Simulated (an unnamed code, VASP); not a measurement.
# BN in VASP and in the unnamed code

File INCAR:

```
  PREC = Accurate
  ENCUT = 520
  EDIFF = 1E-6
  ISMEAR = 0
  SIGMA = 0.05
  LREAL = False
  LASPH = True
  NELM = 100
  ALGO = Normal
  ISIF = 2
  LWAVE = False
  LCHARG = True
  LELF = True
  LVHAR = True
  NBANDS = 16
```

The input KPOINTS:

```
Automatic mesh
0
Gamma
  12 12 4
```

Contents of POSCAR:

```
BN
1.0
    2.4271855304      0.0000000000      0.0000000000
   -1.2135927652      2.1020043291      0.0000000000
    0.0000000000      0.0000000000      6.3356111953
B N
2 2
Direct
    0.3333333333      0.6666666667      0.2500000000
    0.6666666667      0.3333333333      0.7500000000
    0.3333333333      0.6666666667      0.7500000000
    0.6666666667      0.3333333333      0.2500000000
```

Input for the unnamed code:

```yaml
crystal:
  lattice:
    - [2.4271855304, 0.0, 0.0]
    - [-1.2135927652, 2.1020043291, 0.0]
    - [0.0, 0.0, 6.3356111953]
  atoms:
    - { symbol: B, position: [0.3333333333, 0.6666666667, 0.25] }
    - { symbol: B, position: [0.6666666667, 0.3333333333, 0.75] }
    - { symbol: "N", position: [0.3333333333, 0.6666666667, 0.75] }
    - { symbol: "N", position: [0.6666666667, 0.3333333333, 0.25] }
basis:
  ecutwfc: 520.0
kpoints:
  mp_grid: { grid: [12, 12, 4] }
hamiltonian:
  xc: lda
  pseudopotentials: { kind: paw, paw: { folder: soft_1 } }
scf:
  occupations: { method: gaussian, width: 0.05 }
output:
  forces: true
  stress: true
  eigenvalues: true
```

Alike in both runs: task single point; functional LDA; k mesh 12 × 12 × 4; occupations gaussian, width 0.05 eV; no spin polarisation.

|  | VASP | unnamed code |
| --- | --- | --- |
| version | VASP 6.6.1 | unnamed code |
| potentials or method | VASP PAW LDA potentials, release 64 (B, N), cutoff 520 eV | scalar-relativistic, plane waves, PAW |
| valence electrons in the cell | 16 | 16 |

|  | VASP | unnamed code | unnamed code less VASP |
| --- | --- | --- | --- |
| gap on the k mesh at the Fermi level (eV) | 4.11 | 4.13 | +0.014 |
| least direct gap on the mesh (eV) | 4.56 | 4.58 | +0.014 |
| pressure (GPa) | 22.6 | 21.9 | -0.66 |
| traceless stress, the component that is largest in VASP (GPa) | -21.85 | -20.97 | +0.876 |

LDA's correlation is that of Perdew and Zunger in VASP and of Perdew and Wang (1992) in the unnamed code.

Run times:

|  | VASP | unnamed code |
| --- | --- | --- |
| wall time | not given | 1.3 s |
| run on | 1 core | 1 thread |
| processor | AMD EPYC 9R45 (Zen 5) | Intel Xeon 6975P-C (Granite Rapids) |
| launch command | `mpirun -np 1 vasp_std > vasp.out` | `dft run input.yaml --threads 1 --pin off --max-ram 2048MiB --backend cpu --events-out ev --progress --plain --runs-dir out` |

Each run was timed once on a shared host, so it is rough. A run may also have computed things that aren't shown. The unnamed code was a development build.
